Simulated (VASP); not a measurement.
Wanted: the native input for a VASP 6.6.1 run.

| Item | Value |
| --- | --- |
| Task | electric field gradients |
| Functional | PBEsol |
| Potentials or basis | VASP PAW PBE potentials, release 64 (Mg) |
| Cutoff | 520 eV |
| k mesh | 16 × 16 × 16 |
| Occupations | fermi-dirac, width 0.05 eV |
| Spin | no spin polarisation |
| Dipole correction | no |
| Further INCAR settings | ALGO = Normal; EDIFF = 1e-08; NBANDS = 7 |

The structure of Mg lies in POSCAR:

```
Mg
1.0
   -1.4912650000      1.4765000000      1.4765000000
    1.4765000000     -1.4912650000      1.4765000000
    1.4765000000      1.4765000000     -1.4912650000
Mg
1
Direct
    0.0000000000      0.0000000000      0.0000000000
```

This isn't the form of Mg at room conditions, which is hcp.

This cell differs from its parent crystal: equal xy, yz and zx shear strains of -1 %.

The input as run:

INCAR

```
SYSTEM = Mg
  PREC = Accurate
  ENCUT = 520
  EDIFF = 1E-8
  ISMEAR = -1
  SIGMA = 0.05
  LREAL = .False.
  LASPH = .True.
  NELM = 120
  ALGO = Normal
  ISIF = 2
  LWAVE = .False.
  LCHARG = .False.
  GGA = PS
  LEFG = .True.
  NBANDS = 7
  GGA_COMPAT = .False.
```

KPOINTS

```
Automatic mesh
0
Gamma
  16 16 16
  0 0 0
```

Potentials or basis: VASP PAW PBE potentials, release 64 (Mg).

The run is started by

```bash
$ cat potpaw_PBE.64/Mg/POTCAR > POTCAR
$ mpirun -np 1 vasp_std > vasp.out
```

It gave:

| Property | Result |
| --- | --- |
| Pressure | 61.5 GPa |
| Band gap on the k mesh | zero (bands 1 and 2 overlap by 4.91 eV) |
| Largest electric field gradient by atom | Mg -0.4 V/Å² |

Caveat: the cell differs from its parent crystal (equal xy, yz and zx shear strains of -1 %); the cell stands under pressure; without QUAD_EFG the Cq values of the log hold for a quadrupole moment of 1 mb, not for the nuclei; the PAW data sets were made with another functional, which shifts forces and pressure a little.

Wall time 33 s on 1 thread of Intel Xeon 8481C, on a shared host, peak memory 0.16 GiB.
